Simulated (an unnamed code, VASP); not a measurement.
## One calculation of As, two programs

INCAR

```
  PREC = Accurate
  ENCUT = 500
  EDIFF = 1E-6
  ISMEAR = 1
  SIGMA = 0.03
  LREAL = F
  LASPH = T
  NELM = 120
  ALGO = Normal
  ISIF = 2
  LWAVE = F
  LCHARG = F
  GGA = CA
  NBANDS = 12
  GGA_COMPAT = F
```

File KPOINTS:

```
regular mesh
0
Gamma
  10 10 10
```

POSCAR

```
As
1.0
    1.8799878575      1.0854114956      3.3276505507
   -1.8799878575      1.0854114956      3.3276505507
    0.0000000000     -2.1708229912      3.3276505507
As
2
Direct
    0.7695128170      0.7695128170      0.7695128170
    0.2304871830      0.2304871830      0.2304871830
```

Input for the unnamed code:

```yaml
crystal:
  lattice:
    - [1.8799878575, 1.0854114956, 3.3276505507]
    - [-1.8799878575, 1.0854114956, 3.3276505507]
    - [0.0, -2.1708229912, 3.3276505507]
  atoms:
    - { symbol: As, position: [0.769512817, 0.769512817, 0.769512817] }
    - { symbol: As, position: [0.230487183, 0.230487183, 0.230487183] }
hamiltonian:
  xc: lda
  pseudopotentials:
    kind: paw
    paw:
      As: "pseudopotentials/As.paw"
basis:
  ecutwfc: 420
  fft_grid_basis: typed
kpoints:
  mp_grid: { grid: [10, 10, 10], shift: [0, 0, 0] }
magnetization:
  spin_polarized: false
scf:
  occupations: { method: cold, width: 0.03 }
  lower_state_search: "off"
output:
  stress: true
  write_density: true
  write_potential: true
  elf: true
  volumetric_format: npy
```

Alike in both runs: task single point; functional LDA; k mesh 10 × 10 × 10; no spin polarisation.

|  | VASP | unnamed code |
| --- | --- | --- |
| version | VASP 6.6.1 | unnamed code |
| potentials or method | VASP PAW LDA potentials, release 64 (As), cutoff 500 eV | plane waves (420 eV) with PAW, scalar-relativistic |
| occupations | methfessel-paxton of order 1, width 0.03 eV | cold, width 0.03 eV |
| valence electrons in the cell | 10 | 30 |

|  | VASP | unnamed code | unnamed code less VASP |
| --- | --- | --- | --- |
| pressure (GPa) | 0.5 | 0.0 | -0.46 |
| traceless stress, the component that is largest in VASP (GPa) | -0.19 | -0.08 | +0.115 |

LDA's correlation is that of Perdew and Zunger in VASP and of Perdew and Wang (1992) in the unnamed code. VASP's potentials hold 10 valence electrons a cell and the unnamed code's 30, so a difference there can come from the potentials and not from the codes.

How long it took:

- unnamed code: 2.8 s of wall time on 2 threads of an Arm Neoverse V1, started by `dft run input.yaml --threads 2 --pin off --max-ram 5120MiB --backend cpu --events-out ev --progress --plain --runs-dir out`.

Each run was timed once on a shared host, so it is rough. A time includes anything else that the run computed. The unnamed code was a development build. These times show the scale of the cost.
